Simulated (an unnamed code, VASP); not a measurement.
**Al3GaSb4 in VASP and in the unnamed code**

```
Al Ga Sb
1.0
     4.38671    0.00000    0.00000
    -2.19335    3.79900    0.00000
     0.00000    0.00000   14.44927
Al Ga Sb
3 1 4
Direct
  0.66667 0.33333 0.25019
  0.33333 0.66667 0.99988
  0.33333 0.66667 0.50025
  0.66667 0.33333 0.75057
  0.66667 0.33333 0.43733
  0.66667 0.33333 0.93731
  0.33333 0.66667 0.18714
  0.33333 0.66667 0.68753
```

Alike in both runs: functional PBE; k mesh 12 × 12 × 4; occupations gaussian, width 0.02 eV; no spin polarisation.

The unnamed code relaxed the structure, and its values are those at the end. VASP's run is a single point on that final structure, the one shown.

|  | VASP | unnamed code |
| --- | --- | --- |
| version | VASP 6.6.1 | unnamed code |
| potentials or method | VASP PAW PBE potentials, release 64 (Al, Ga_d, Sb), cutoff 520 eV | scalar-relativistic, plane waves, PAW |
| valence electrons in the cell | 42 | 82 |

|  | VASP | unnamed code | unnamed code less VASP |
| --- | --- | --- | --- |
| gap on the k mesh at the Fermi level (eV) | 0.38 | 0.39 | +0.004 |
| least direct gap on the mesh (eV) | 0.38 | 0.39 | +0.004 |
| pressure (GPa) | 0.1 | 0.0 | -0.15 |

With one functional, cell and mesh, what is left measures potentials, basis and numerics. VASP's potentials hold 42 valence electrons a cell and the unnamed code's 82, so a difference there can come from the potentials and not from the codes.

Spin-orbit coupling is off throughout.

Time and hardware:

- unnamed code: 8.7 min of wall time on 1 thread of an Intel Xeon at 2.5 GHz (Skylake/Cascade Lake), started by `dft run input.yaml --threads 1 --pin off --max-ram 2560MiB --backend cpu --events-out ev --progress --plain --runs-dir out`.

Each time is that of a single run on a host shared with other jobs, which can slow it. The unnamed code's time covers its whole relaxation, of 4 steps. The unnamed code was a development build.
